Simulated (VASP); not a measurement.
Runs of VASP 6.6.1 on GaP. The structure is that of space group I-4m2 (No. 119), or close to it. The cells are those of the table. 

```tsv
cell	gap on the mesh (eV)	pressure (GPa)
a = 3.859, b = 3.859, c = 4.047 Å, angles 58.4, 58.4, 63.2°, 2 atoms	1.03	(d)
a = 3.905, b = 3.905, c = 4.047 Å, angles 58.8, 58.8, 62.4°, 2 atoms	(c)	-5.5
a = 3.809, b = 3.809, c = 3.950 Å, angles 58.8, 58.8, 62.5°, 2 atoms	1.16	0.0
a = 3.952, b = 3.952, c = 4.047 Å, angles 59.2, 59.2, 61.6°, 2 atoms	1.32	-6.9
a = 3.905, b = 3.905, c = 3.758 Å, angles 61.2, 61.2, 57.5°, 2 atoms	(b)	(a)
a = 3.855, b = 3.855, c = 3.950 Å, angles 59.2, 59.2, 61.6°, 2 atoms	1.45	-2.1
```

Alike in all rows: task single point; level r2SCAN; potentials or basis VASP PAW PBE potentials, release 64 (Ga_d, P); no spin polarisation; k mesh 8 × 8 × 8; cutoff (eV) 520; smearing gaussian 0.05 eV.

Fill in the values left out.

(a) 0.1; (b) 1.52; (c) 1.30; (d) -3.9.

Caveats: the PAW data sets were made with another functional, which shifts forces and pressure a little; the stress differs along the axes, from -6 to 1 GPa (at least some runs); the stress differs along the axes, from -7 to -2 GPa (at least some runs); the stress differs along the axes, from -2 to 4 GPa (at least some runs); the cell stands under tension (at least some runs); the stress differs along the axes, from -5 to 2 GPa (at least some runs).

A k mesh can miss the band edges, and the runs leave out spin-orbit coupling on Ga.

Time and hardware: 6 timed runs behind this (r2SCAN single point; inputs of 2 atoms) needed 81 s to 2.1 min of wall time each (median 1.7 min), on one MPI rank of Intel Xeon Platinum 8488C (Sapphire Rapids). Launch command: `mpirun -np 1 vasp_std > vasp.out`. The hosts were shared with other jobs, which can slow a run.
